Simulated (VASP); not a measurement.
Write the native input for VASP 6.6.1 that does the following.

* Task: relaxation of cell and atoms
* Functional: PBE
* Potentials or basis: VASP PAW PBE potentials, release 64 (Os, Br)
* Cutoff: 500 eV
* k mesh: 12 × 12 × 1
* Occupations: fermi-dirac, width 0.02 eV
* Spin: no spin polarisation
* Dipole correction: yes
* Further INCAR settings: ALGO = Normal; EDIFF = 1e-07; NELMDL = -8; IBRION = 2; EDIFFG = -0.005; NSW = 80; ISIF = 3

The structure of OsBr2 lies in POSCAR:

```
OsBr2
1.0
    3.4945472400      0.0000000000      0.0000000000
   -1.7472736200      3.0263666846      0.0000000000
    0.0000000000      0.0000000000     18.0000000000
Os Br
1 2
Direct
    0.3333333333      0.6666666667      0.5000000000
    0.6666666667      0.3333333333      0.5947777467
    0.6666666667      0.3333333333      0.4052222533
```

These files were run (other wordings do the same):

INCAR

```
SYSTEM = OsBr2
ALGO = Normal
DIPOL = 0.5 0.5 0.500
EDIFF = 1E-7
EDIFFG = -0.005
ENCUT = 500
GGA = PE
GGA_COMPAT = .False.
IBRION = 2
IDIPOL = 3
ISIF = 3
ISMEAR = -1
LASPH = .True.
LATTICE_CONSTRAINTS = .TRUE. .TRUE. .FALSE.
LCHARG = .False.
LDIPOL = .True.
LREAL = .False.
LWAVE = .False.
NELM = 120
NELMDL = -8
NELMIN = 4
NSW = 80
PREC = Accurate
SIGMA = 0.02
```

KPOINTS

```
k-points
0
Gamma
  12 12 1
  0 0 0
```

Potentials or basis: VASP PAW PBE potentials, release 64 (Os, Br).

Command:

```bash
$ cat potpaw_PBE.64/Os/POTCAR potpaw_PBE.64/Br/POTCAR > POTCAR
$ mpirun -np 1 vasp_std > vasp.out
```

Results of the run:

```
Relaxed cell                          : a = 3.561 Å, b = 3.561 Å, c = 18.000 Å, α = 90.00°, β = 90.00°, γ = 120.00°
Space group after relaxing (to 0.1 Å) : P-6m2 (No. 187)
Energy gained by relaxing             : 5.2 meV/atom
Ionic steps                           : 13
Band gap on the k mesh                : zero (bands 11 and 12 overlap by 0.71 eV)
```

Caveat: spin-orbit coupling is left out, which moves the levels of the heavy elements.

Wall time 5.2 min on 1 thread of Intel(R) Xeon(R) 6975P-C (Granite Rapids) (shared host), peak memory 0.36 GiB.
